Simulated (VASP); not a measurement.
# ZrSi2 (Cmcm) in VASP: single point with r2SCAN

Aim: the single point of ZrSi2 with r2SCAN.

Everything below comes from runs of VASP 6.6.1. Logs are shortened: lines on timing, memory, paths and dates and some standing lists are left out, and cuts for length are marked.

## 1. The cell of the first run

Symmetry: Cmcm, No. 63, orthorhombic system. The conventional cell has a = 3.688 Å, b = 14.867 Å, c = 3.666 Å, α = 90.00°, β = 90.00°, γ = 90.00°. Zr (site symmetry m2m) has 10 Si at 2.72 to 2.98 Å and 6 Zr at 3.64 to 3.69 Å within 3.7 Å. Si (site symmetry m2m) has 2 Si at 2.39 Å and 6 Zr at 2.72 to 2.98 Å within 3.2 Å. Si (site symmetry m2m) has 8 Si at 2.60 to 3.48 Å and 4 Zr at 2.82 Å within 3.5 Å.

## 2. Single point, r2SCAN

Input file POSCAR:

```
ZrSi2
1.0
    1.8442327299     -7.4332554059      0.0000000000
    1.8442327299      7.4332554059      0.0000000000
    0.0000000000      0.0000000000      3.6663587098
Zr Si
2 4
Direct
    0.8940940831      0.1059059169      0.2500000000
    0.1059059169      0.8940940831      0.7500000000
    0.5516046715      0.4483953285      0.2500000000
    0.4483953285      0.5516046715      0.7500000000
    0.2503222676      0.7496777324      0.2500000000
    0.7496777324      0.2503222676      0.7500000000
```

Input file INCAR.step1:

```
SYSTEM = ZrSi2
PREC = Accurate
ENCUT = 520
ISMEAR = 0
SIGMA = 0.1
LREAL = .FALSE.
LASPH = .TRUE.
NELM = 80
NBANDS = 29
GGA = PE
ALGO = Normal
EDIFF = 1E-4
LWAVE = .TRUE.
LCHARG = .FALSE.
```

Input file INCAR.step2:

```
SYSTEM = ZrSi2
PREC = Accurate
ENCUT = 520
EDIFF = 1E-6
ISMEAR = 0
SIGMA = 0.1
LREAL = .FALSE.
LASPH = .TRUE.
NELM = 80
ALGO = Normal
ISIF = 2
LWAVE = .FALSE.
LCHARG = .TRUE.
METAGGA = R2SCAN
LMIXTAU = .TRUE.
LELF = .TRUE.
LVHAR = .TRUE.
NBANDS = 29
ISTART = 1
```

Input file KPOINTS:

```
regular mesh
0
G
  10 10 10
  0 0 0
```

Potentials or basis: VASP PAW PBE potentials, release 64 (Zr_sv, Si).

On the command line:

```console
$ cat potpaw_PBE.64/Zr_sv/POTCAR potpaw_PBE.64/Si/POTCAR > POTCAR
$ cp INCAR.step1 INCAR
$ mpirun -np 1 vasp_std > vasp.out
$ cp INCAR.step2 INCAR
$ mpirun -np 1 vasp_std > vasp.out
```

OUTCAR:

```text
SYSTEM = ZrSi2
   PREC = Accurate
   ENCUT = 520
   EDIFF = 1E-6
   ISMEAR = 0
   LREAL = .FALSE.
   LASPH = .TRUE.
   NELM = 80
   ISIF = 2
   METAGGA = R2SCAN
   ISTART = 1

 ion  position               nearest neighbor table
   1  0.894  0.106  0.250-   4 2.72   4 2.72   4 2.72   4 2.72   5 2.82   5 2.82   6 2.82   6 2.82
                             3 2.98   3 2.98   2 3.64   2 3.64
   2  0.106  0.894  0.750-   3 2.72   3 2.72   3 2.72   3 2.72   6 2.82   6 2.82   5 2.82   5 2.82
                             4 2.98   4 2.98   1 3.64   1 3.64
   3  0.552  0.448  0.250-   4 2.39   4 2.39   2 2.72   2 2.72   2 2.72   2 2.72   1 2.98   1 2.98

   4  0.448  0.552  0.750-   3 2.39   3 2.39   1 2.72   1 2.72   1 2.72   1 2.72   2 2.98   2 2.98

   5  0.250  0.750  0.250-   6 2.60   6 2.60   6 2.60   6 2.60   1 2.82   1 2.82   2 2.82   2 2.82

   6  0.750  0.250  0.750-   5 2.60   5 2.60   5 2.60   5 2.60   2 2.82   2 2.82   1 2.82   1 2.82

  LATTYP: Found a base centered orthorhombic cell.
 ALAT       =     3.6884654598
 B/A-ratio  =     4.0305408777
 C/A-ratio  =     0.9940065184

  Lattice vectors:

 A1 = (   1.8442327299,  -7.4332554059,   0.0000000000)
 A2 = (   1.8442327299,   7.4332554059,   0.0000000000)
 A3 = (   0.0000000000,   0.0000000000,   3.6663587098)

Analysis of symmetry for initial positions (statically):
=====================================================================
 Subroutine PRICEL returns:
 Original cell was already a primitive cell.

 Routine SETGRP: Setting up the symmetry group for a
 base centered orthorhombic supercell.

 Subroutine GETGRP returns: Found  8 space group operations
 (whereof  4 operations were pure point group operations)
 out of a pool of  8 trial point group operations.

The static configuration has the point symmetry C_2h.
 The point group associated with its full space group is D_2h.

Analysis of symmetry for dynamics (positions and initial velocities):
=====================================================================
 Subroutine PRICEL returns:
 Original cell was already a primitive cell.

 Routine SETGRP: Setting up the symmetry group for a
 base centered orthorhombic supercell.

 Subroutine GETGRP returns: Found  8 space group operations
 (whereof  4 operations were pure point group operations)
 out of a pool of  8 trial point group operations.

The dynamic configuration has the point symmetry C_2h.
 The point group associated with its full space group is D_2h.

 Subroutine INISYM returns: Found  8 space group operations
 (whereof  4 operations are pure point group operations),
 and found     1 'primitive' translations

----------------------------------------------------------------------------------------

                                     Primitive cell

  volume of cell :     100.5217

  direct lattice vectors                    reciprocal lattice vectors
     1.844232730 -7.433255406  0.000000000     0.271115457 -0.067265279  0.000000000
     1.844232730  7.433255406  0.000000000     0.271115457  0.067265279  0.000000000
     0.000000000  0.000000000  3.666358710     0.000000000  0.000000000  0.272750181

  length of vectors
     7.658621305  7.658621305  3.666358710     0.279335298  0.279335298  0.272750181

  position of ions in fractional coordinates (direct lattice)
     0.894094083  0.105905917  0.250000000
     0.105905917  0.894094083  0.750000000
     0.551604672  0.448395328  0.250000000
     0.448395328  0.551604672  0.750000000
     0.250322268  0.749677732  0.250000000
     0.749677732  0.250322268  0.750000000

  ion indices of the primitive-cell ions
   primitive index   ion index
                 1           1
                 2           2
                 3           3
                 4           4
                 5           5
                 6           6

----------------------------------------------------------------------------------------

 KPOINTS: regular mesh

Automatic generation of k-mesh.
 Grid dimensions read from file:
 generate k-points for:   10   10   10

 Generating k-lattice:

  Cartesian coordinates                     Fractional coordinates (reciprocal lattice)
     0.027111546 -0.006726528  0.000000000     0.100000000  0.000000000  0.000000000
     0.027111546  0.006726528  0.000000000     0.000000000  0.100000000  0.000000000
     0.000000000  0.000000000  0.027275018     0.000000000  0.000000000  0.100000000

  Length of vectors
     0.027933530  0.027933530  0.027275018

  Shift w.r.t. Gamma in fractional coordinates (k-lattice)
     0.000000000  0.000000000  0.000000000

 Subroutine IBZKPT returns following result:
 ===========================================

 Found    186 irreducible k-points:

 Following reciprocal coordinates:
            Coordinates               Weight
  0.000000  0.000000  0.000000      1.000000
  0.100000  0.000000  0.000000      4.000000
  0.200000  0.000000  0.000000      4.000000
  0.300000 -0.000000  0.000000      4.000000
  0.400000 -0.000000  0.000000      4.000000
  0.500000  0.000000  0.000000      2.000000
[... 16 lines left out ...]
  0.300000  0.300000  0.000000      2.000000
  0.400000  0.300000  0.000000      4.000000
 [... further k-points ...]
   k-points           NKPTS =    186   k-points in BZ     NKDIM =    186   number of bands    NBANDS=     29
   number of dos      NEDOS =    301   number of ions     NIONS =      6
   total plane-waves  NPLWV = 100800
   dimension x,y,z NGX =    60 NGY =   60 NGZ =   28
   dimension x,y,z NGXF=   120 NGYF=  120 NGZF=   56
   ions per type =               2   4
   NGX,Y,Z   is equivalent  to a cutoff of  13.02, 13.02, 12.70 a.u.
   NGXF,Y,Z  is equivalent  to a cutoff of  26.05, 26.05, 25.39 a.u.
 SYSTEM =  ZrSi2
   PREC   = accura    normal or accurate (medium, high low for compatibility)
   ISTART =      1    job   : 0-new  1-cont  2-samecut
   ICHARG =      0    charge: 1-file 2-atom 10-const
   ISPIN  =      1    spin polarized calculation?
   LNONCOLLINEAR =      F non collinear calculations
   LSORBIT =      F    spin-orbit coupling
   LASPH  =      T    aspherical Exc in radial PAW
   ENCUT  =  520.0 eV  38.22 Ry    6.18 a.u.  14.24 14.24  6.82*2*pi/ulx,y,z
   NELM   =     80;   NELMIN=  2; NELMDL=  0     # of ELM steps
   EDIFF  = 0.1E-05   stopping-criterion for ELM
   LREAL  =      F    real-space projection
   EDIFFG = 0.1E-04   stopping-criterion for IOM
   NSW    =      0    number of steps for IOM
   IBRION =     -1    ionic relax: 0-MD 1-quasi-New 2-CG
   NFREE  =      0    steps in history (QN), initial steepest desc. (CG)
   ISIF   =      2    stress and relaxation
   ISYM   =      2    0-nonsym 1-usesym 2-fastsym
   POTIM  = 0.5000    time-step for ionic-motion
   TEBEG  =    0.0;   TEEND  =   0.0 temperature during run
   PSTRESS=    0.0 pullay stress
   NELECT =      40.0000    total number of electrons
   NUPDOWN=      -1.0000    fix difference up-down
   EMIN   =  10.00;   EMAX   =-10.00  energy-range for DOS
   EFERMI =   0.00;   METHOD = LEGACY
   ISMEAR =     0;   SIGMA  =   0.10  broadening in eV -4-tet -1-fermi 0-gaus
   EFERMI_NEDOS =   21; number of points for ismear=-14 and -15
   IALGO  =     38    algorithm
   IMIX   =      4    mixing-type and parameters
     AMIX     =   0.40;   BMIX     =  1.00
     AMIX_MAG =   1.60;   BMIX_MAG =  1.00
  volume/ion in A,a.u.               =      16.75       113.06
  Fermi-wavevector in a.u.,A,eV,Ry     =   1.204134  2.275484 19.727623  1.449939
  Thomas-Fermi vector in A             =   2.339868
   LORBIT       =      0    0 simple, 1 ext, 2 COOP (PROOUT), +10 PAW based schemes
   METAGGA = R2SCAN    functional components
   LHFCALC =     F    Hartree Fock is set to
   AEXX    =    0.0000 exact exchange contribution
   IVDW    =     0    specifies the selected vdW correction
   LEPSILON=     F    determine dielectric tensor
   LRPA    =     F    only Hartree local field effects (RPA)
 non-spin polarized calculation
 Gauss-broadening in eV      SIGMA  =   0.10
  energy-cutoff  :      520.00
  volume of cell :      100.52
 maximum number of plane-waves:      2728
 NGX is ok and might be reduce to    60

 number of electron      40.0000000 magnetization

 Free energy of the ion-electron system (eV)
  ---------------------------------------------------
  ext. energy  EPLUGINS =         0.00000000
  ---------------------------------------------------
  free energy    TOTEN  =       -84.55063314 eV

  energy without entropy =      -84.54429617  energy(sigma->0) =      -84.54746465

 E-fermi :  10.0863     XC(G=0): -12.0004

 val. band max:       10.0848422870   @ k =  -0.3000   0.3000   0.5000
 cond. band min:      10.1002874164   @ k =   0.5000   0.1000   0.1000
 fundamental gap:      0.0154451293
 Fermi energy:        10.0862874240

 k-point     1 :       0.0000    0.0000    0.0000
  band No.  band energies     occupation
      1     -40.4685      2.00000
      2     -40.4564      2.00000
      3     -18.0242      2.00000
      4     -17.8645      2.00000
      5     -17.8591      2.00000
      6     -17.8423      2.00000
[... 21 lines left out ...]
     28      13.1592      0.00000
     29      14.3419      0.00000

 k-point     2 :       0.1000    0.0000    0.0000
  band No.  band energies     occupation
      1     -40.4674      2.00000
      2     -40.4554      2.00000
      3     -18.0201      2.00000
      4     -17.8846      2.00000
      5     -17.8607      2.00000
      6     -17.8574      2.00000
[... 21 lines left out ...]
     28      13.5999      0.00000
     29      13.9737      0.00000

 k-point     3 :       0.2000    0.0000    0.0000
  band No.  band energies     occupation
      1     -40.4647      2.00000
      2     -40.4529      2.00000
      3     -18.0095      2.00000
      4     -17.9366      2.00000
      5     -17.9072      2.00000
      6     -17.8544      2.00000
[... 21 lines left out ...]
     28      13.5878      0.00000
     29      14.1619      0.00000

 k-point     4 :       0.3000   -0.0000    0.0000
  band No.  band energies     occupation
      1     -40.4613      2.00000
      2     -40.4498      2.00000
      3     -18.0053      2.00000
      4     -17.9912      2.00000
      5     -17.9643      2.00000
      6     -17.8504      2.00000
[... 21 lines left out ...]
     28      13.6355      0.00000
     29      14.7376      0.00000

 k-point     5 :       0.4000   -0.0000    0.0000
  band No.  band energies     occupation
      1     -40.4586      2.00000
      2     -40.4472      2.00000
      3     -18.0523      2.00000
      4     -18.0109      2.00000
      5     -17.9832      2.00000
      6     -17.8472      2.00000
[... 21 lines left out ...]
     28      13.7256      0.00000
     29      14.3182      0.00000
[... 510 lines left out ...]
     28      13.4967      0.00000
     29      14.1474      0.00000

 k-point    22 :      -0.2000    0.2000    0.0000
  band No.  band energies     occupation
      1     -40.4684      2.00000
      2     -40.4565      2.00000
      3     -18.0183      2.00000
      4     -17.8652      2.00000
      5     -17.8650      2.00000
      6     -17.8417      2.00000
[... 21 lines left out ...]
     28      13.0299      0.00000
     29      14.4782      0.00000

 k-point    23 :       0.3000    0.3000    0.0000
  band No.  band energies     occupation
      1     -40.4585      2.00000
      2     -40.4473      2.00000
      3     -18.0534      2.00000
      4     -18.0102      2.00000
      5     -17.9790      2.00000
      6     -17.8511      2.00000
[... 21 lines left out ...]
     28      13.8851      0.00000
     29      14.0371      0.00000

 k-point    24 :       0.4000    0.3000    0.0000
  band No.  band energies     occupation
      1     -40.4612      2.00000
      2     -40.4499      2.00000
      3     -18.0080      2.00000
      4     -17.9803      2.00000
      5     -17.9640      2.00000
      6     -17.8591      2.00000
[... 21 lines left out ...]
     28      14.0089      0.00000
     29      14.3656      0.00000

 [... further k-points ...]

------------------------ aborting loop because EDIFF is reached ----------------------------------------

  FORCE on cell =-STRESS in cart. coord.  units (eV):
  Direction    XX          YY          ZZ          XY          YZ          ZX
  --------------------------------------------------------------------------------------
  -------------------------------------------------------------------------------------
  Total       -0.0075828     -0.0145249     -0.0474109      0.0000000     -0.0000000      0.0000000
  in kB       -0.1208593     -0.2315064     -0.7556642      0.0000000     -0.0000000      0.0000000
  external PRESSURE =      -0.3693433 kB  Pullay stress =       0.0000000 kB

 VOLUME and BASIS-vectors are now :
 -----------------------------------------------------------------------------
  energy-cutoff  :      520.00
  volume of cell :      100.52
      direct lattice vectors                 reciprocal lattice vectors
     1.844232730 -7.433255406  0.000000000     0.271115457 -0.067265279  0.000000000
     1.844232730  7.433255406  0.000000000     0.271115457  0.067265279  0.000000000
     0.000000000  0.000000000  3.666358710     0.000000000  0.000000000  0.272750181

 POSITION                                       TOTAL-FORCE (eV/Angst)
 -----------------------------------------------------------------------------------
      1.84423     -5.85880      0.91659         0.000000      0.011793     -0.000000
      1.84423      5.85880      2.74977         0.000000     -0.011793      0.000000
      1.84423     -0.76718      0.91659         0.000000      0.013828      0.000000
      1.84423      0.76718      2.74977         0.000000     -0.013828      0.000000
      1.84423      3.71184      0.91659         0.000000     -0.000683      0.000000
      1.84423     -3.71184      2.74977         0.000000      0.000683      0.000000
 -----------------------------------------------------------------------------------
    total drift:                               -0.000000     -0.000000      0.000000

  FREE ENERGIE OF THE ION-ELECTRON SYSTEM (eV)
  ---------------------------------------------------
  free  energy   TOTEN  =       -84.5506331435 eV

  energy  without entropy=      -84.5442961662  energy(sigma->0) =      -84.54746465
```

Run time: 39 min. Hardware: 1 thread of Intel Xeon 8259CL, shared host; peak memory 0.65 GiB.

What came out:

| Item | Value |
| --- | --- |
| Free energy | -84.5506 eV |
| Pressure | 0.0 GPa |
| Largest force | 0.014 eV/Å |
| Band gap on the k mesh | zero (bands 20 and 21 overlap by 0.99 eV) |

Forces on the atoms (eV/Å):
```
Zr   0.000  0.012  0.000
Zr   0.000 -0.012  0.000
Si   0.000  0.014  0.000
Si   0.000 -0.014  0.000
Si   0.000 -0.001  0.000
Si   0.000  0.001  0.000
```

Caveat: the PAW data sets were made with another functional, which shifts forces and pressure a little.
